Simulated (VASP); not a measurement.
Input of a VASP 6.6.1 run:

INCAR

```
PREC = Accurate
ENCUT = 500
EDIFF = 1E-7
ISMEAR = 0
SIGMA = 0.02
LREAL = False
LASPH = True
NELM = 120
ALGO = Normal
ISIF = 3
LWAVE = False
LCHARG = False
GGA = CA
IBRION = 2
NSW = 100
EDIFFG = -0.002
GGA_COMPAT = False
NELMIN = 4
```

Contents of KPOINTS:

```
regular mesh
0
Gamma
  12 12 12
```

File POSCAR:

```
Si
1.0
    0.0000000000      2.7009713487      2.7009713487
    2.7009713487      0.0000000000      2.7009713487
    2.7009713487      2.7009713487      0.0000000000
Si
2
Direct
    0.0000000000      0.0000000000      0.0000000000
    0.2500000000      0.2500000000      0.2500000000
```

Potentials or basis: VASP PAW LDA potentials, release 64 (Si).

Run with:

```bash
$ cat potpaw_LDA.64/Si/POTCAR > POTCAR
$ mpirun -np 1 vasp_std > vasp.out
```

**Question.** Estimate the relaxed volume.

**Answer.** 19.71 Å³/atom.

**Question.** Predict the relaxed cell.

**Answer.** a = 3.820 Å, b = 3.820 Å, c = 3.820 Å, α = 60.00°, β = 60.00°, γ = 60.00°.

**Question.** Predict the space group after relaxing (to 0.1 Å).

**Answer.** Fd-3m (No. 227).

Final structure:
```
Si
1.0
     0.00000    2.70140    2.70140
     2.70140    0.00000    2.70140
     2.70140    2.70140    0.00000
Si
2
Direct
  0.00000 0.00000 0.00000
  0.25000 0.25000 0.25000
```

Run time: the LDA cell relaxation behind this (2 atoms in its input) took 34 s of wall time on one MPI rank of Intel Xeon (Emerald Rapids). The host was shared, so the time is rough.
